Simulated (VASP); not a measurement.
Here is a VASP 6.6.1 calculation.

INCAR

```
SYSTEM = CoO
PREC     = Accurate       ! precision mode
ENCUT    = 520            ! plane-wave cutoff, eV
EDIFF    = 1E-6           ! SCF threshold, eV
ISMEAR   = 0              ! smearing method
SIGMA    = 0.1            ! smearing width, eV
LREAL    = .FALSE.        ! projectors in reciprocal space
LASPH    = .TRUE.         ! aspherical terms in the spheres
NELM     = 60             ! most SCF steps
ALGO     = Normal         ! electronic algorithm
ISIF     = 2              ! what is computed and relaxed
LWAVE    = .FALSE.        ! write WAVECAR
LCHARG   = .TRUE.         ! write CHGCAR
GGA      = PE             ! functional
LELF     = .TRUE.         ! ELF
LVHAR    = .TRUE.       
NBANDS   = 14             ! bands
```

Contents of KPOINTS:

```
regular mesh
0
G
  16 16 16
  0 0 0
```

File POSCAR:

```
CoO
1.0
    0.0000000000      2.1812499060      2.1812499060
    2.1812499060      0.0000000000      2.1812499060
    2.1812499060      2.1812499060      0.0000000000
Co O
1 1
Direct
    0.0000000000      0.0000000000      0.0000000000
    0.2500000000      0.2500000000      0.2500000000
```

Potentials or basis: VASP PAW PBE potentials, release 64 (Co, O).

The run is started by

```bash
$ cat potpaw_PBE.64/Co/POTCAR potpaw_PBE.64/O/POTCAR > POTCAR
$ mpirun -np 1 vasp_std > vasp.out
```

(1) Predict the pressure.

Results:

(1) 0.2 GPa.

Caveat: an odd number of electrons without spin polarisation forces a metal; a magnetic or distorted state may lie lower; the run has no spin polarisation.

The PBE single point behind this (2 atoms in its input) needed 13 s on one MPI rank of Intel Xeon 6975P-C (Granite Rapids). The host was shared with other jobs.
